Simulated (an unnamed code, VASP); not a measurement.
**ZrS2 in VASP and in the unnamed code**

```
Zr S
1.0
     3.67436    0.00000    0.00000
    -1.83718    3.18209    0.00000
     0.00000    0.00000    5.85714
Zr S
1 2
Direct
  0.00000 0.00000 0.00000
  0.66667 0.33333 0.75376
  0.33333 0.66667 0.24624
```

Alike in both runs: task single point; functional HF; k mesh 6 × 6 × 4; no spin polarisation.

```csv
,VASP,unnamed code
version,VASP 6.6.1,unnamed code
potentials or method,"VASP PAW PBE potentials, release 64 (Zr_sv, S)","plane waves, PAW"
plane-wave cutoff (eV),400,420
occupations,"gaussian, width 0.01 eV",fixed
valence electrons in the cell,24,24
```

```csv
,VASP,unnamed code,unnamed code less VASP
gap on the k mesh at the Fermi level (eV),7.77,7.75,-0.018
pressure (GPa),7.3,7.6,+0.38
"traceless stress, the component that is largest in VASP (GPa)",-2.14,-2.15,-0.010
rms of the force components (eV/Å),0.006,0.012,+0.0063
```

VASP's potentials were made for PBE, not for HF. Atom by atom the forces differ by 0.006 eV/Å (rms over components). The unnamed code's warnings: stress exchange threshold loose, stress scf threshold loose.

Time and hardware:

|  | VASP | unnamed code |
| --- | --- | --- |
| wall time | not given | 145 s |
| run on | 1 core | 2 threads |
| processor | Intel Xeon 6975P-C (Granite Rapids) | Intel Xeon Platinum 8259CL (Skylake/Cascade Lake) |
| launch command | `mpirun -np 1 vasp_std > vasp.out` | `dft run input.yaml --threads 2 --pin off --max-ram 2211MiB --backend cpu --events-out ev --progress --plain --runs-dir out` |

Each time is that of a single run on a shared host, so it is rough. A time includes anything else that the run computed. The unnamed code was a development build. These times show the scale of the cost.
